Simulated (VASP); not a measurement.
Set up this calculation in VASP 6.6.1, as the native input.

```
Task                    : density of states
Functional              : PBE
Potentials or basis     : VASP PAW PBE potentials, release 64 (Mn_pv, S)
Cutoff                  : 520 eV
k mesh                  : 12 × 12 × 12
Occupations             : gaussian, width 0.05 eV
Spin                    : no spin polarisation
Dipole correction       : no
k mesh for the DOS      : 18 × 18 × 18
Occupations for the DOS : tetrahedron
Further INCAR settings  : ALGO = Normal; EDIFF = 1e-07; NBANDS = 16
```

Crystal: MnS.

```
Mn S
1.0
     0.00000    2.34599    2.34599
     2.34599    0.00000    2.34599
     2.34599    2.34599    0.00000
Mn S
1 1
Direct
  0.00000 0.00000 0.00000
  0.50000 0.50000 0.50000
```

These files were run (other wordings do the same):

POSCAR

```
MnS
1.0
    0.0000000000      2.3459927727      2.3459927727
    2.3459927727      0.0000000000      2.3459927727
    2.3459927727      2.3459927727      0.0000000000
Mn S
1 1
Direct
    0.0000000000      0.0000000000      0.0000000000
    0.5000000000      0.5000000000      0.5000000000
```

INCAR.step1

```
  PREC = Accurate
  ENCUT = 520
  EDIFF = 1E-7
  ISMEAR = 0
  SIGMA = 0.05
  LREAL = False
  LASPH = True
  NELM = 80
  ALGO = Normal
  ISIF = 2
  LWAVE = False
  LCHARG = True
  LMAXMIX = 4
  GGA = PE
  NBANDS = 16
```

KPOINTS.step1

```
regular mesh
0
Gamma
  12 12 12
```

INCAR.step2

```
  PREC = Accurate
  ENCUT = 520
  EDIFF = 1E-7
  ISMEAR = -5
  SIGMA = 0.05
  LREAL = False
  LASPH = True
  NELM = 80
  ALGO = Normal
  ISIF = 2
  LWAVE = False
  LCHARG = False
  LMAXMIX = 4
  GGA = PE
  LORBIT = 11
  NBANDS = 16
  NEDOS = 1001
  ICHARG = 11
```

KPOINTS.step2

```
regular mesh
0
Gamma
  18 18 18
```

Potentials or basis: VASP PAW PBE potentials, release 64 (Mn_pv, S).

The run is started by

```bash
$ cat potpaw_PBE.64/Mn_pv/POTCAR potpaw_PBE.64/S/POTCAR > POTCAR
$ cp INCAR.step1 INCAR
$ cp KPOINTS.step1 KPOINTS
$ mpirun -np 1 vasp_std > vasp.out
$ cp INCAR.step2 INCAR
$ cp KPOINTS.step2 KPOINTS
$ mpirun -np 1 vasp_std > vasp.out
```

It gave:

```
Valence electrons inside the program's atomic spheres : Mn 11.80; S 3.72
```

Caveat: the run has no spin polarisation; semilocal functionals often make such compounds metallic where correlation or magnetic order opens a gap, which also shifts bond lengths.

Wall time 2.6 min on 1 thread of Intel(R) Xeon(R) Platinum 8259CL CPU @ 2.50GHz (Skylake/Cascade Lake) (shared host), peak memory 0.2 GiB.
